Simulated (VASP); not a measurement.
Write the native input for VASP 6.6.1 that does the following.

```yaml
Task: single point
Functional: PBE
Potentials_or_basis: VASP PAW PBE potentials, release 64 (Mo_sv)
Cutoff: 500 eV
k_mesh: 14 × 14 × 14
Occupations: fermi-dirac, width 0.1 eV
Spin: no spin polarisation
Dipole_correction: no
Further_INCAR_settings: ALGO = Normal; EDIFF = 1e-06; NBANDS = 13
```

The structure of Mo lies in POSCAR:

```
Mo
1.0
   -1.5813939357      1.5813939357      1.5813939357
    1.5813939357     -1.5813939357      1.5813939357
    1.5813939357      1.5813939357     -1.5813939357
Mo
1
Direct
    0.0000000000      0.0000000000      0.0000000000
```

The input as run:

INCAR

```
SYSTEM = Mo
  PREC = Accurate
  ENCUT = 500
  EDIFF = 1E-6
  ISMEAR = -1
  SIGMA = 0.1
  LREAL = .False.
  LASPH = .True.
  NELM = 120
  ALGO = Normal
  ISIF = 2
  LWAVE = .False.
  LCHARG = .False.
  GGA = PE
  NBANDS = 13
  GGA_COMPAT = .False.
```

KPOINTS

```
regular mesh
0
Gamma
  14 14 14
  0 0 0
```

Potentials or basis: VASP PAW PBE potentials, release 64 (Mo_sv).

Run with:

```sh
$ cat potpaw_PBE.64/Mo_sv/POTCAR > POTCAR
$ mpirun -np 1 vasp_std > vasp.out
```

Results of the run:

```
Pressure               : 0.5 GPa
Band gap on the k mesh : zero (bands 7 and 8 overlap by 5.25 eV)
```

It took 14 s on 1 thread of Intel Xeon 8481C, on a shared host, peak memory 0.13 GiB.
